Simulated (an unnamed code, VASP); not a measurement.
**Si3N4 in VASP and in the unnamed code**

```xyz
42
Lattice="11.4951 6.6367 0.0000 -11.4951 6.6367 0.0000 0.0000 0.0000 2.9261" Properties=species:S:1:pos:R:3 pbc="T T T"
Si   -9.0535    5.4752    2.1946
Si   -1.3901    5.4752    2.1946
Si    6.2733    5.4752    2.1946
Si    2.2267    1.5337    0.7315
Si   -1.6050    8.1704    0.7315
Si    6.0584    8.1704    0.7315
Si   -3.6168    3.9415    0.7315
Si    4.0466    3.9415    0.7315
Si    0.2149   10.5781    0.7315
Si   -0.2149    2.6952    2.1946
Si   -4.0466    9.3319    2.1946
Si    3.6168    9.3319    2.1946
Si   -6.0584    5.1030    2.1946
Si    1.6050    5.1030    2.1946
Si   -2.2267   11.7396    2.1946
Si   -6.2733    7.7982    0.7315
Si    1.3901    7.7982    0.7315
Si    9.0535    7.7982    0.7315
N    -7.6634    4.4245    2.1946
N     0.0000    4.4245    2.1946
N     7.6634    4.4245    2.1946
N    -3.8317    2.2122    0.7315
N     3.8317    2.2122    0.7315
N     0.0000    8.8489    0.7315
N    -2.8034    4.4465    2.1946
N     4.8600    4.4465    2.1946
N     1.0283   11.0832    2.1946
N    -9.0842    6.4321    0.7315
N    -1.4208    6.4321    0.7315
N     6.2425    6.4321    0.7315
N    -5.2143    4.6511    0.7315
N     2.4491    4.6511    0.7315
N    -1.3826   11.2878    0.7315
N     1.3826    1.9856    2.1946
N    -2.4491    8.6223    2.1946
N     5.2143    8.6223    2.1946
N    -1.0283    2.1901    0.7315
N    -4.8600    8.8268    0.7315
N     2.8034    8.8268    0.7315
N    -6.2425    6.8413    2.1946
N     1.4208    6.8413    2.1946
N     9.0842    6.8413    2.1946
```

Alike in both runs: task single point; functional PBE; k mesh 1 × 1 × 4; occupations fermi-dirac, width 0.01 eV; no spin polarisation.

```csv
,VASP,unnamed code
version,VASP 6.6.1,unnamed code
potentials or method,"VASP PAW PBE potentials, release 64 (Si, N)",plane-wave PAW DFT
plane-wave cutoff (eV),600,420
valence electrons in the cell,192,192
```

```tsv
	VASP	unnamed code	unnamed code less VASP
gap on the k mesh at the Fermi level (eV)	4.31	4.32	+0.009
rms of the force components (eV/Å)	0.009	0.010	+0.0010
```

Atom by atom the forces differ by 0.001 eV/Å (rms over components).

The k mesh is coarse, so the values compare programs but aren't converged.

Run times:

|  | VASP | unnamed code |
| --- | --- | --- |
| wall time | not given | 5.2 s |
| run on | 1 core | 8 threads |
| processor | virtual AMD Turin | AMD EPYC 7R43 (Zen 3) |
| launch command | `mpirun -np 1 vasp_std > vasp.out` | `dft run input.yaml --threads 8 --pin off --max-ram 19783MiB --backend cpu --events-out ev --progress --plain --runs-dir out` |

Each run was timed once on a shared host, so it is rough. A time includes anything else that the run computed. The unnamed code was a development build.
